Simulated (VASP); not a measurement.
# Co (P6_3/mmc) in VASP: notebook

Co is run at these levels: PBE; tasks: single point.

Everything below comes from runs of VASP 6.6.1. Logs are shortened: lines on timing, memory, paths and dates and some standing lists are left out, and cuts for length are marked.

### Step 1. The cell of the first run

Symmetry: P6_3/mmc, No. 194, hexagonal system. Conventional cell: a = 2.507 Å, b = 2.507 Å, c = 4.070 Å, α = 90.00°, β = 90.00°, γ = 120.00°. Co (site symmetry -6m2) has 12 Co at 2.50 to 2.51 Å within 3.3 Å.

### Step 2. Single point, PBE

INCAR reads:

```
SYSTEM = Co
PREC = Accurate
ENCUT = 520
EDIFF = 1E-7
ISMEAR = -1
SIGMA = 0.08
LREAL = .FALSE.
LASPH = .TRUE.
NELM = 100
ALGO = Normal
ISIF = 2
LWAVE = .FALSE.
LCHARG = .FALSE.
GGA = PE
NBANDS = 16
```

KPOINTS reads:

```
regular mesh
0
G
  15 15 8
  0 0 0
```

POSCAR reads:

```
Co
1.0
    2.5074000000      0.0000000000      0.0000000000
   -1.2537000000      2.1714720974      0.0000000000
    0.0000000000      0.0000000000      4.0699000000
Co
2
Direct
    0.3333333333      0.6666666667      0.2500000000
    0.6666666667      0.3333333333      0.7500000000
```

Potentials or basis: VASP PAW PBE potentials, release 64 (Co).

The run is started by

```console
$ cat potpaw_PBE.64/Co/POTCAR > POTCAR
$ mpirun -np 1 vasp_std > vasp.out
```

OUTCAR:

```text
SYSTEM = Co
   PREC = Accurate
   ENCUT = 520
   EDIFF = 1E-7
   ISMEAR = -1
   LREAL = .FALSE.
   LASPH = .TRUE.
   NELM = 100
   ISIF = 2
   GGA = PE

 ion  position               nearest neighbor table
   1  0.333  0.667  0.250-   2 2.50   2 2.50   2 2.50   2 2.50   2 2.50   2 2.50
   2  0.667  0.333  0.750-   1 2.50   1 2.50   1 2.50   1 2.50   1 2.50   1 2.50

  LATTYP: Found a hexagonal cell.
 ALAT       =     2.5074000000
 C/A-ratio  =     1.6231554598

  Lattice vectors:

 A1 = (   2.5074000000,   0.0000000000,   0.0000000000)
 A2 = (  -1.2537000000,   2.1714720974,   0.0000000000)
 A3 = (   0.0000000000,   0.0000000000,   4.0699000000)

Analysis of symmetry for initial positions (statically):
=====================================================================
 Subroutine PRICEL returns:
 Original cell was already a primitive cell.

 Routine SETGRP: Setting up the symmetry group for a
 hexagonal supercell.

 Subroutine GETGRP returns: Found 24 space group operations
 (whereof 12 operations were pure point group operations)
 out of a pool of 24 trial point group operations.

The static configuration has the point symmetry D_3d.
 The point group associated with its full space group is D_6h.

Analysis of symmetry for dynamics (positions and initial velocities):
=====================================================================
 Subroutine PRICEL returns:
 Original cell was already a primitive cell.

 Routine SETGRP: Setting up the symmetry group for a
 hexagonal supercell.

 Subroutine GETGRP returns: Found 24 space group operations
 (whereof 12 operations were pure point group operations)
 out of a pool of 24 trial point group operations.

The dynamic configuration has the point symmetry D_3d.
 The point group associated with its full space group is D_6h.

 Subroutine INISYM returns: Found 24 space group operations
 (whereof 12 operations are pure point group operations),
 and found     1 'primitive' translations

----------------------------------------------------------------------------------------

                                     Primitive cell

  volume of cell :      22.1596

  direct lattice vectors                    reciprocal lattice vectors
     2.507400000  0.000000000  0.000000000     0.398819494  0.230258542  0.000000000
    -1.253700000  2.171472097  0.000000000     0.000000000  0.460517085  0.000000000
     0.000000000  0.000000000  4.069900000     0.000000000  0.000000000  0.245706283

  length of vectors
     2.507400000  2.507400000  4.069900000     0.460517085  0.460517085  0.245706283

  position of ions in fractional coordinates (direct lattice)
     0.333333333  0.666666667  0.250000000
     0.666666667  0.333333333  0.750000000

  ion indices of the primitive-cell ions
   primitive index   ion index
                 1           1
                 2           2

----------------------------------------------------------------------------------------

 KPOINTS: regular mesh

Automatic generation of k-mesh.
 Grid dimensions read from file:
 generate k-points for:   15   15    8

 Generating k-lattice:

  Cartesian coordinates                     Fractional coordinates (reciprocal lattice)
     0.026587966  0.015350569  0.000000000     0.066666667  0.000000000  0.000000000
     0.000000000  0.030701139  0.000000000     0.000000000  0.066666667  0.000000000
     0.000000000  0.000000000  0.030713285     0.000000000  0.000000000  0.125000000

  Length of vectors
     0.030701139  0.030701139  0.030713285

  Shift w.r.t. Gamma in fractional coordinates (k-lattice)
     0.000000000  0.000000000  0.000000000

 Subroutine IBZKPT returns following result:
 ===========================================

 Found    135 irreducible k-points:

 Following reciprocal coordinates:
            Coordinates               Weight
  0.000000  0.000000  0.000000      1.000000
  0.066667 -0.000000  0.000000      6.000000
  0.133333 -0.000000  0.000000      6.000000
  0.200000 -0.000000  0.000000      6.000000
  0.266667 -0.000000  0.000000      6.000000
  0.333333  0.000000  0.000000      6.000000
[... 16 lines left out ...]
  0.333333  0.200000  0.000000     12.000000
  0.400000  0.200000  0.000000      6.000000
 [... further k-points ...]
   k-points           NKPTS =    135   k-points in BZ     NKDIM =    135   number of bands    NBANDS=     16
   number of dos      NEDOS =    301   number of ions     NIONS =      2
   total plane-waves  NPLWV =  12000
   dimension x,y,z NGX =    20 NGY =   20 NGZ =   30
   dimension x,y,z NGXF=    40 NGYF=   40 NGZF=   60
   ions per type =               2
   NGX,Y,Z   is equivalent  to a cutoff of  13.26, 13.26, 12.25 a.u.
   NGXF,Y,Z  is equivalent  to a cutoff of  26.52, 26.52, 24.51 a.u.
 SYSTEM =  Co
   PREC   = accura    normal or accurate (medium, high low for compatibility)
   ISTART =      0    job   : 0-new  1-cont  2-samecut
   ICHARG =      2    charge: 1-file 2-atom 10-const
   ISPIN  =      1    spin polarized calculation?
   LNONCOLLINEAR =      F non collinear calculations
   LSORBIT =      F    spin-orbit coupling
   LASPH  =      T    aspherical Exc in radial PAW
   ENCUT  =  520.0 eV  38.22 Ry    6.18 a.u.   4.66  4.66  7.57*2*pi/ulx,y,z
   NELM   =    100;   NELMIN=  2; NELMDL= -5     # of ELM steps
   EDIFF  = 0.1E-06   stopping-criterion for ELM
   LREAL  =      F    real-space projection
   EDIFFG = 0.1E-05   stopping-criterion for IOM
   NSW    =      0    number of steps for IOM
   IBRION =     -1    ionic relax: 0-MD 1-quasi-New 2-CG
   NFREE  =      0    steps in history (QN), initial steepest desc. (CG)
   ISIF   =      2    stress and relaxation
   ISYM   =      2    0-nonsym 1-usesym 2-fastsym
   POTIM  = 0.5000    time-step for ionic-motion
   TEBEG  =    0.0;   TEEND  =   0.0 temperature during run
   PSTRESS=    0.0 pullay stress
   NELECT =      18.0000    total number of electrons
   NUPDOWN=      -1.0000    fix difference up-down
   EMIN   =  10.00;   EMAX   =-10.00  energy-range for DOS
   EFERMI =   0.00;   METHOD = LEGACY
   ISMEAR =    -1;   SIGMA  =   0.08  broadening in eV -4-tet -1-fermi 0-gaus
   EFERMI_NEDOS =   21; number of points for ismear=-14 and -15
   IALGO  =     38    algorithm
   IMIX   =      4    mixing-type and parameters
     AMIX     =   0.40;   BMIX     =  1.00
     AMIX_MAG =   1.60;   BMIX_MAG =  1.00
  volume/ion in A,a.u.               =      11.08        74.77
  Fermi-wavevector in a.u.,A,eV,Ry     =   1.527490  2.886538 31.745475  2.333227
  Thomas-Fermi vector in A             =   2.635379
   LORBIT       =      0    0 simple, 1 ext, 2 COOP (PROOUT), +10 PAW based schemes
   GGA     = PE    functional components
   LHFCALC =     F    Hartree Fock is set to
   AEXX    =    0.0000 exact exchange contribution
   IVDW    =     0    specifies the selected vdW correction
   LEPSILON=     F    determine dielectric tensor
   LRPA    =     F    only Hartree local field effects (RPA)
 non-spin polarized calculation
  energy-cutoff  :      520.00
  volume of cell :       22.16
 maximum number of plane-waves:       612
 NGX is ok and might be reduce to    20
   NGX =  9   NGY =  9   NGZ = 15

 number of electron      18.0000002 magnetization

 Free energy of the ion-electron system (eV)
  ---------------------------------------------------
  ext. energy  EPLUGINS =         0.00000000
  ---------------------------------------------------
  free energy    TOTEN  =       -13.62159578 eV

  energy without entropy =      -13.49316933  energy(sigma->0) =      -13.55738255

 E-fermi :   9.8356     XC(G=0): -13.2976

 val. band max:        9.8320222921   @ k =   0.2667  -0.0000   0.3750
 cond. band min:       9.8359163834   @ k =   0.2667   0.1333   0.1250
 fundamental gap:      0.0038940913
 Fermi energy:         9.8355581782

 k-point     1 :       0.0000    0.0000    0.0000
  band No.  band energies     occupation
      1       1.1625      2.00000
      2       5.3608      2.00000
      3       8.0879      2.00000
      4       8.1457      2.00000
      5       8.1457      2.00000
      6       8.4645      2.00000
[... 8 lines left out ...]
     15      34.3423      0.00000
     16      34.3423      0.00000

 k-point     2 :       0.0667   -0.0000    0.0000
  band No.  band energies     occupation
      1       1.3167      2.00000
      2       5.4597      2.00000
      3       7.9395      2.00000
      4       8.2196      2.00000
      5       8.2697      2.00000
      6       8.4261      2.00000
[... 8 lines left out ...]
     15      32.4735      0.00000
     16      32.7408      0.00000

 k-point     3 :       0.1333   -0.0000    0.0000
  band No.  band energies     occupation
      1       1.7703      2.00000
      2       5.7279      2.00000
      3       7.7188      2.00000
      4       8.0835      2.00000
      5       8.2850      2.00000
      6       8.4332      2.00000
[... 8 lines left out ...]
     15      30.7896      0.00000
     16      31.6230      0.00000

 k-point     4 :       0.2000   -0.0000    0.0000
  band No.  band energies     occupation
      1       2.4923      2.00000
      2       6.0637      2.00000
      3       7.4410      2.00000
      4       7.4929      2.00000
      5       8.1547      2.00000
      6       8.5001      2.00000
[... 8 lines left out ...]
     15      29.0044      0.00000
     16      30.8896      0.00000
[... 324 lines left out ...]
 k-point    22 :       0.2667    0.2000    0.0000
  band No.  band energies     occupation
      1       5.5626      2.00000
      2       6.4261      2.00000
      3       6.5646      2.00000
      4       6.8985      2.00000
      5       7.7953      2.00000
      6       8.2804      2.00000
[... 8 lines left out ...]
     15      20.5750      0.00000
     16      26.3778      0.00000

 k-point    23 :       0.3333    0.2000    0.0000
  band No.  band energies     occupation
      1       6.0982      2.00000
      2       6.3248      2.00000
      3       6.4164      2.00000
      4       7.0871      2.00000
      5       7.7898      2.00000
      6       8.1031      2.00000
[... 8 lines left out ...]
     15      20.7122      0.00000
     16      24.3734      0.00000

 k-point    24 :       0.4000    0.2000    0.0000
  band No.  band energies     occupation
      1       6.2460      2.00000
      2       6.2915      2.00000
      3       6.3581      2.00000
      4       7.2086      2.00000
      5       7.8202      2.00000
      6       8.0076      2.00000
[... 8 lines left out ...]
     15      21.2113      0.00000
     16      23.1820      0.00000

 [... further k-points ...]
[... 5 lines left out ...]
  --------------------------------------------------------------------------------------
  -------------------------------------------------------------------------------------
  Total       -1.9759807     -1.9759807     -2.2641020     -0.0000000     -0.0000000      0.0000000
  in kB     -142.8669129   -142.8669129   -163.6985940     -0.0000000     -0.0000000      0.0000000
  external PRESSURE =    -149.8108066 kB  Pullay stress =       0.0000000 kB

 VOLUME and BASIS-vectors are now :
 -----------------------------------------------------------------------------
  energy-cutoff  :      520.00
  volume of cell :       22.16
      direct lattice vectors                 reciprocal lattice vectors
     2.507400000  0.000000000  0.000000000     0.398819494  0.230258542  0.000000000
    -1.253700000  2.171472097  0.000000000     0.000000000  0.460517085  0.000000000
     0.000000000  0.000000000  4.069900000     0.000000000  0.000000000  0.245706283

 POSITION                                       TOTAL-FORCE (eV/Angst)
 -----------------------------------------------------------------------------------
     -0.00000      1.44765      1.01747         0.000000      0.000000      0.000000
      1.25370      0.72382      3.05242        -0.000000      0.000000      0.000000
 -----------------------------------------------------------------------------------
    total drift:                                0.000000      0.000000     -0.000000

  FREE ENERGIE OF THE ION-ELECTRON SYSTEM (eV)
  ---------------------------------------------------
  free  energy   TOTEN  =       -13.6215957841 eV

  energy  without entropy=      -13.4931693251  energy(sigma->0) =      -13.55738255
```

Run time: 30 s. Hardware: 1 thread of Intel Xeon 6975P-C, shared host; peak memory 0.16 GiB.

Results:

```yaml
Free_energy: -13.6216 eV
Pressure: -15.0 GPa
Band_gap_on_the_k_mesh: zero (band 9 reaches 10.16 eV, above the bottom of band 10 at 8.78 eV)
```

Levels at points of the mesh, in eV from the Fermi level:
```
           k point  band 6  band 7  band 8  band 9  band 10  band 11  band 12  band 13
(0.00, 0.00, 0.00)   -1.37   -1.37   -1.00   -1.00    -0.02     0.10     0.10     6.67
(0.00, 0.00, 0.50)   -1.75   -1.75   -1.75   -0.21    -0.21    -0.21    -0.21    14.97
```

Caveat: the run has no spin polarisation.

### Step 3. Single point, PBE (volume scaled by 1.04)

INCAR reads:

```
  PREC = Accurate
  ENCUT = 520
  EDIFF = 1E-6
  ISMEAR = -1
  SIGMA = 0.08
  LREAL = F
  LASPH = T
  NELM = 80
  ALGO = Normal
  ISIF = 2
  LWAVE = F
  LCHARG = T
  GGA = PE
  LELF = T
  LVHAR = T
  NBANDS = 16
```

KPOINTS reads:

```
Automatic mesh
0
Gamma
  15 15 8
```

POSCAR reads:

```
Co
1.0
    2.5403958891      0.0000000000      0.0000000000
   -1.2701979446      2.2000473756      0.0000000000
    0.0000000000      0.0000000000      4.1234574576
Co
2
Direct
    0.3333333333      0.6666666667      0.2500000000
    0.6666666667      0.3333333333      0.7500000000
```

Potentials or basis: VASP PAW PBE potentials, release 64 (Co).

The run is started by

```console
$ cat potpaw_PBE.64/Co/POTCAR > POTCAR
$ mpirun -np 1 vasp_std > vasp.out
```

Wall time 29 s (1 thread of Intel Xeon 6975P-C, shared host); peak memory 0.17 GiB.

The run converged. Its results:

```
Free energy            : -13.5211 eV
Pressure               : -21.1 GPa
Band gap on the k mesh : zero (band 9 reaches 9.58 eV, above the bottom of band 10 at 8.28 eV)
```

Stress tensor (GPa, compression positive):
```
-20.40   0.00   0.00
  0.00 -20.40   0.00
  0.00   0.00 -22.42
```

Levels at points of the mesh, in eV from the Fermi level:
| k point | band 6 | band 7 | band 8 | band 9 | band 10 | band 11 | band 12 | band 13 |
| --- | --- | --- | --- | --- | --- | --- | --- | --- |
| (0.00, 0.00, 0.00) | -1.29 | -1.29 | -0.94 | -0.94 | 0.03 | 0.10 | 0.10 | 6.37 |
| (0.00, 0.00, 0.50) | -1.65 | -1.65 | -1.65 | -0.20 | -0.20 | -0.20 | -0.20 | 14.56 |

Caveat: the run has no spin polarisation.
